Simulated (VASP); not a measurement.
# PaS (Fm-3m) in VASP: single point with PBE

Aim: the single point of PaS with PBE.

Program: VASP 6.6.1. These are calculated values, not measurements. Logs are shortened: lines on timing, memory, paths and dates and some standing lists are left out, and cuts for length are marked.

## 1. The cell of the first run

It takes space group Fm-3m (No. 225, cubic). The conventional cell has a = 5.506 Å, b = 5.506 Å, c = 5.506 Å, α = 90.00°, β = 90.00°, γ = 90.00°. Pa (site symmetry m-3m) has 6 S at 2.75 Å within 3.6 Å. S (site symmetry m-3m) has 6 Pa at 2.75 Å within 3.6 Å.

## 2. Single point, PBE, collinear spin

Contents of POSCAR:

```
PaS
1.0
    0.0000000000      2.7531330710      2.7531330710
    2.7531330710      0.0000000000      2.7531330710
    2.7531330710      2.7531330710      0.0000000000
Pa S
1 1
Direct
    0.5000000000      0.5000000000      0.5000000000
    0.0000000000      0.0000000000      0.0000000000
```

Contents of INCAR.step1:

```
SYSTEM = PaS
PREC = Accurate
ENCUT = 520
EDIFF = 1E-6
ISMEAR = 0
SIGMA = 0.05
LREAL = .False.
LASPH = .True.
NELM = 150
ALGO = Normal
ISIF = 2
LWAVE = .False.
LCHARG = .True.
ISPIN = 2
MAGMOM = 0.05 0
LMAXMIX = 6
GGA = PE
NBANDS = 20
```

Contents of KPOINTS.step1:

```
Automatic mesh
0
Gamma
  10 10 10
  0 0 0
```

Contents of INCAR.step2:

```
SYSTEM = PaS
PREC = Accurate
ENCUT = 520
EDIFF = 1E-6
ISMEAR = -5
SIGMA = 0.05
LREAL = .False.
LASPH = .True.
NELM = 150
ALGO = Normal
ISIF = 2
LWAVE = .False.
LCHARG = .False.
ISPIN = 2
MAGMOM = 0.05 0
LORBIT = 11
LMAXMIX = 6
GGA = PE
NEDOS = 2001
ICHARG = 11
```

Contents of KPOINTS.step2:

```
Automatic mesh
0
Gamma
  15 15 15
  0 0 0
```

Potentials or basis: VASP PAW PBE potentials, release 64 (Pa, S).

The run is started by

```console
$ cat potpaw_PBE.64/Pa/POTCAR potpaw_PBE.64/S/POTCAR > POTCAR
$ cp INCAR.step1 INCAR
$ cp KPOINTS.step1 KPOINTS
$ mpirun -np 1 vasp_std > vasp.out
$ cp INCAR.step2 INCAR
$ cp KPOINTS.step2 KPOINTS
$ mpirun -np 1 vasp_std > vasp.out
```

OUTCAR:

```text
SYSTEM = PaS
   PREC = Accurate
   ENCUT = 520
   EDIFF = 1E-6
   ISMEAR = -5
   LREAL = .False.
   LASPH = .True.
   NELM = 150
   ISIF = 2
   ISPIN = 2
   LORBIT = 11
   GGA = PE
   ICHARG = 11

 ion  position               nearest neighbor table
   1  0.500  0.500  0.500-   2 2.75   2 2.75   2 2.75   2 2.75   2 2.75   2 2.75
   2  0.000  0.000  0.000-   1 2.75   1 2.75   1 2.75   1 2.75   1 2.75   1 2.75

  LATTYP: Found a face centered cubic cell.
 ALAT       =     5.5062661420

  Lattice vectors:

 A1 = (   0.0000000000,   2.7531330710,   2.7531330710)
 A2 = (   2.7531330710,   0.0000000000,   2.7531330710)
 A3 = (   2.7531330710,   2.7531330710,   0.0000000000)

Analysis of symmetry for initial positions (statically):
=====================================================================
 Subroutine PRICEL returns:
 Original cell was already a primitive cell.

 Routine SETGRP: Setting up the symmetry group for a
 face centered cubic supercell.

 Subroutine GETGRP returns: Found 48 space group operations
 (whereof 48 operations were pure point group operations)
 out of a pool of 48 trial point group operations.

The static configuration has the point symmetry O_h .

Analysis of symmetry for dynamics (positions and initial velocities):
=====================================================================
 Subroutine PRICEL returns:
 Original cell was already a primitive cell.

 Routine SETGRP: Setting up the symmetry group for a
 face centered cubic supercell.

 Subroutine GETGRP returns: Found 48 space group operations
 (whereof 48 operations were pure point group operations)
 out of a pool of 48 trial point group operations.

The dynamic configuration has the point symmetry O_h .

Analysis of structural, dynamic, and magnetic symmetry:
=====================================================================
 Subroutine PRICEL returns:
 Original cell was already a primitive cell.

 Routine SETGRP: Setting up the symmetry group for a
 face centered cubic supercell.

 Subroutine GETGRP returns: Found 48 space group operations
 (whereof 48 operations were pure point group operations)
 out of a pool of 48 trial point group operations.

The overall configuration has the point symmetry O_h .

 Subroutine INISYM returns: Found 48 space group operations
 (whereof 48 operations are pure point group operations),
 and found     1 'primitive' translations

----------------------------------------------------------------------------------------

                                     Primitive cell

  volume of cell :      41.7361

  direct lattice vectors                    reciprocal lattice vectors
     0.000000000  2.753133071  2.753133071    -0.181611272  0.181611272  0.181611272
     2.753133071  0.000000000  2.753133071     0.181611272 -0.181611272  0.181611272
     2.753133071  2.753133071  0.000000000     0.181611272  0.181611272 -0.181611272

  length of vectors
     3.893518128  3.893518128  3.893518128     0.314559951  0.314559951  0.314559951

  position of ions in fractional coordinates (direct lattice)
     0.500000000  0.500000000  0.500000000
     0.000000000  0.000000000  0.000000000

  ion indices of the primitive-cell ions
   primitive index   ion index
                 1           1
                 2           2

----------------------------------------------------------------------------------------

 KPOINTS: Automatic mesh

Automatic generation of k-mesh.
 Grid dimensions read from file:
 generate k-points for:   15   15   15

 Generating k-lattice:

  Cartesian coordinates                     Fractional coordinates (reciprocal lattice)
    -0.012107418  0.012107418  0.012107418     0.066666667  0.000000000  0.000000000
     0.012107418 -0.012107418  0.012107418     0.000000000  0.066666667  0.000000000
     0.012107418  0.012107418 -0.012107418     0.000000000  0.000000000  0.066666667

  Length of vectors
     0.020970663  0.020970663  0.020970663

  Shift w.r.t. Gamma in fractional coordinates (k-lattice)
     0.000000000  0.000000000  0.000000000

 TETIRR: Found    484 inequivalent tetrahedra from    20250

 Subroutine IBZKPT returns following result:
 ===========================================

 Found    120 irreducible k-points:

 Following reciprocal coordinates:
            Coordinates               Weight
  0.000000  0.000000  0.000000      1.000000
  0.066667  0.000000  0.000000      8.000000
  0.133333  0.000000  0.000000      8.000000
  0.200000  0.000000  0.000000      8.000000
  0.266667  0.000000  0.000000      8.000000
  0.333333  0.000000  0.000000      8.000000
[... 16 lines left out ...]
  0.133333  0.133333  0.000000      6.000000
  0.200000  0.133333  0.000000     24.000000
 [... further k-points ...]
   k-points           NKPTS =    120   k-points in BZ     NKDIM =    120   number of bands    NBANDS=     13
   number of dos      NEDOS =   2001   number of ions     NIONS =      2
   total plane-waves  NPLWV =  27000
   dimension x,y,z NGX =    30 NGY =   30 NGZ =   30
   dimension x,y,z NGXF=    60 NGYF=   60 NGZF=   60
   ions per type =               1   1
   NGX,Y,Z   is equivalent  to a cutoff of  12.81, 12.81, 12.81 a.u.
   NGXF,Y,Z  is equivalent  to a cutoff of  25.62, 25.62, 25.62 a.u.
 SYSTEM =  PaS
   PREC   = accura    normal or accurate (medium, high low for compatibility)
   ISTART =      0    job   : 0-new  1-cont  2-samecut
   ICHARG =     11    charge: 1-file 2-atom 10-const
   ISPIN  =      2    spin polarized calculation?
   LNONCOLLINEAR =      F non collinear calculations
   LSORBIT =      F    spin-orbit coupling
   LASPH  =      T    aspherical Exc in radial PAW
   ENCUT  =  520.0 eV  38.22 Ry    6.18 a.u.   7.24  7.24  7.24*2*pi/ulx,y,z
   NELM   =    150;   NELMIN=  2; NELMDL=  0     # of ELM steps
   EDIFF  = 0.1E-05   stopping-criterion for ELM
   LREAL  =      F    real-space projection
   EDIFFG = 0.1E-04   stopping-criterion for IOM
   NSW    =      0    number of steps for IOM
   IBRION =     -1    ionic relax: 0-MD 1-quasi-New 2-CG
   NFREE  =      0    steps in history (QN), initial steepest desc. (CG)
   ISIF   =      2    stress and relaxation
   ISYM   =      2    0-nonsym 1-usesym 2-fastsym
   POTIM  = 0.5000    time-step for ionic-motion
   TEBEG  =    0.0;   TEEND  =   0.0 temperature during run
   PSTRESS=    0.0 pullay stress
   NELECT =      19.0000    total number of electrons
   NUPDOWN=      -1.0000    fix difference up-down
   EMIN   =  10.00;   EMAX   =-10.00  energy-range for DOS
   EFERMI =   0.00;   METHOD = LEGACY
   ISMEAR =    -5;   SIGMA  =   0.05  broadening in eV -4-tet -1-fermi 0-gaus
   EFERMI_NEDOS =   21; number of points for ismear=-14 and -15
   IALGO  =     38    algorithm
   IMIX   =      4    mixing-type and parameters
     AMIX     =   0.40;   BMIX     =  1.00
     AMIX_MAG =   1.60;   BMIX_MAG =  1.00
  volume/ion in A,a.u.               =      20.87       140.82
  Fermi-wavevector in a.u.,A,eV,Ry     =   1.259376  2.379876 21.579228  1.586029
  Thomas-Fermi vector in A             =   2.392939
   LORBIT       =     11    0 simple, 1 ext, 2 COOP (PROOUT), +10 PAW based schemes
   GGA     = PE    functional components
   LHFCALC =     F    Hartree Fock is set to
   AEXX    =    0.0000 exact exchange contribution
   IVDW    =     0    specifies the selected vdW correction
   LEPSILON=     F    determine dielectric tensor
   LRPA    =     F    only Hartree local field effects (RPA)
 spin polarized calculation
 Fermi weights with tetrahedron method with Bloechl corrections
  energy-cutoff  :      520.00
  volume of cell :       41.74
 maximum number of plane-waves:      1139
 NGX is ok and might be reduce to    30

 number of electron      18.9999999 magnetization      -0.0003161

 Free energy of the ion-electron system (eV)
  ---------------------------------------------------
  ext. energy  EPLUGINS =         0.00000000
  ---------------------------------------------------
  free energy    TOTEN  =       -16.72300215 eV

  energy without entropy =      -16.72300215  energy(sigma->0) =      -16.72300215

 E-fermi :  11.4687     XC(G=0): -11.5301

 val. band max:       11.4763218995   @ k =   0.3333   0.0000   0.0000
 cond. band min:      11.4692763602   @ k =  -0.2667   0.2667   0.0000
 fundamental gap:     -0.0070455393
 Fermi energy:        11.4687425418

 spin component 1

 k-point     1 :       0.0000    0.0000    0.0000
  band No.  band energies     occupation
      1     -30.8880      1.00000
      2      -7.0672      1.00000
      3      -7.0672      1.00000
      4      -7.0672      1.00000
      5      -3.6393      1.00000
      6       7.2250      1.00000
      7       7.2250      1.00000
      8       7.2250      1.00000
      9      10.9342      1.00000
     10      10.9342      1.00000
     11      10.9342      1.00000
     12      11.2968      0.80811
     13      12.1739      0.00000

 k-point     2 :       0.0667    0.0000    0.0000
  band No.  band energies     occupation
      1     -30.8851      1.00000
      2      -7.1872      1.00000
      3      -7.0714      1.00000
      4      -7.0714      1.00000
      5      -3.4940      1.00000
      6       7.0457      1.00000
      7       7.1262      1.00000
      8       7.1262      1.00000
      9      10.7159      1.00000
     10      10.9760      1.00000
     11      10.9760      1.00000
[... 339 lines left out ...]
 k-point    24 :       0.2000    0.1333    0.0000
  band No.  band energies     occupation
      1     -30.8637      1.00000
      2      -7.7043      1.00000
      3      -7.1816      1.00000
      4      -7.1658      1.00000
      5      -2.7604      1.00000
      6       5.6351      1.00000
      7       7.0614      1.00000
      8       7.1026      1.00000
      9       9.8781      1.00000
     10      11.4474      0.70910
     11      11.4868      0.33975
     12      12.0895      0.00000
     13      12.1206      0.00000

 [... further k-points ...]

 spin component 2

 k-point     1 :       0.0000    0.0000    0.0000
  band No.  band energies     occupation
      1     -30.8886      1.00000
      2      -7.0675      1.00000
      3      -7.0675      1.00000
      4      -7.0675      1.00000
      5      -3.6394      1.00000
      6       7.2250      1.00000
      7       7.2250      1.00000
      8       7.2250      1.00000
      9      10.9343      1.00000
     10      10.9343      1.00000
     11      10.9343      1.00000
     12      11.2970      0.80659
     13      12.1738      0.00000

 k-point     2 :       0.0667    0.0000    0.0000
  band No.  band energies     occupation
      1     -30.8856      1.00000
      2      -7.1875      1.00000
      3      -7.0717      1.00000
      4      -7.0717      1.00000
      5      -3.4941      1.00000
      6       7.0457      1.00000
      7       7.1262      1.00000
      8       7.1262      1.00000
      9      10.7160      1.00000
     10      10.9761      1.00000
     11      10.9761      1.00000
[... 339 lines left out ...]
 k-point    24 :       0.2000    0.1333    0.0000
  band No.  band energies     occupation
      1     -30.8643      1.00000
      2      -7.7045      1.00000
      3      -7.1819      1.00000
      4      -7.1660      1.00000
      5      -2.7605      1.00000
      6       5.6351      1.00000
      7       7.0614      1.00000
      8       7.1026      1.00000
      9       9.8782      1.00000
     10      11.4475      0.70866
     11      11.4868      0.33938
     12      12.0794      0.00000
     13      12.1168      0.00000

 [... further k-points ...]

------------------------ aborting loop because EDIFF is reached ----------------------------------------

  FORCE on cell =-STRESS in cart. coord.  units (eV):
  Direction    XX          YY          ZZ          XY          YZ          ZX
  --------------------------------------------------------------------------------------
  -------------------------------------------------------------------------------------
  Total        0.1813127      0.1813127      0.1813127      0.0000000     -0.0000000      0.0000000
  in kB        6.9602874      6.9602874      6.9602874      0.0000000     -0.0000000      0.0000000
  external PRESSURE =       6.9602874 kB  Pullay stress =       0.0000000 kB

 VOLUME and BASIS-vectors are now :
 -----------------------------------------------------------------------------
  energy-cutoff  :      520.00
  volume of cell :       41.74
      direct lattice vectors                 reciprocal lattice vectors
     0.000000000  2.753133071  2.753133071    -0.181611272  0.181611272  0.181611272
     2.753133071  0.000000000  2.753133071     0.181611272 -0.181611272  0.181611272
     2.753133071  2.753133071  0.000000000     0.181611272  0.181611272 -0.181611272

 POSITION                                       TOTAL-FORCE (eV/Angst)
 -----------------------------------------------------------------------------------
      2.75313      2.75313      2.75313        -0.000000     -0.000000     -0.000000
      0.00000      0.00000      0.00000         0.000000      0.000000      0.000000
 -----------------------------------------------------------------------------------
    total drift:                               -0.000000     -0.000000      0.000000

  FREE ENERGIE OF THE ION-ELECTRON SYSTEM (eV)
  ---------------------------------------------------
  free  energy   TOTEN  =       -16.7230021468 eV

  energy  without entropy=      -16.7230021468  energy(sigma->0) =      -16.72300215

 total charge

# of ion       s       p       d       f       tot
--------------------------------------------------
    1        2.116   5.909   1.260   1.439  10.723
    2        1.322   2.438   0.000   0.000   3.760
--------------------------------------------------
tot          3.438   8.347   1.260   1.439  14.483

 magnetization (x)

# of ion       s       p       d       f       tot
--------------------------------------------------
    1       -0.000   0.000   0.000   0.000   0.000
    2       -0.000  -0.000   0.000   0.000  -0.000
--------------------------------------------------
tot         -0.000   0.000   0.000   0.000   0.000
```

Wall time 1.7 min (1 thread of Intel Xeon 6975P-C (Granite Rapids), shared host); peak memory 0.28 GiB.

What came out:

| Property | Result |
| --- | --- |
| Net moment | 0.00 μB per cell |
| Valence electrons inside the program's atomic spheres | Pa 10.72; S 3.76 |

Levels at points of the mesh, in eV from the Fermi level:
Spin up:
```csv
k point,band 7,band 8,band 9,band 10,band 11,band 12
"(0.00, 0.00, 0.00)",-4.24,-4.24,-0.53,-0.53,-0.53,-0.17
```
Spin down:
```csv
k point,band 5,band 6,band 7,band 8,band 9,band 10,band 11,band 12,band 13
"(0.00, 0.00, 0.00)",-15.11,-4.24,-4.24,-4.24,-0.53,-0.53,-0.53,-0.17,0.71
```

Caveat: spin-orbit coupling is left out, which moves the levels of the heavy elements.
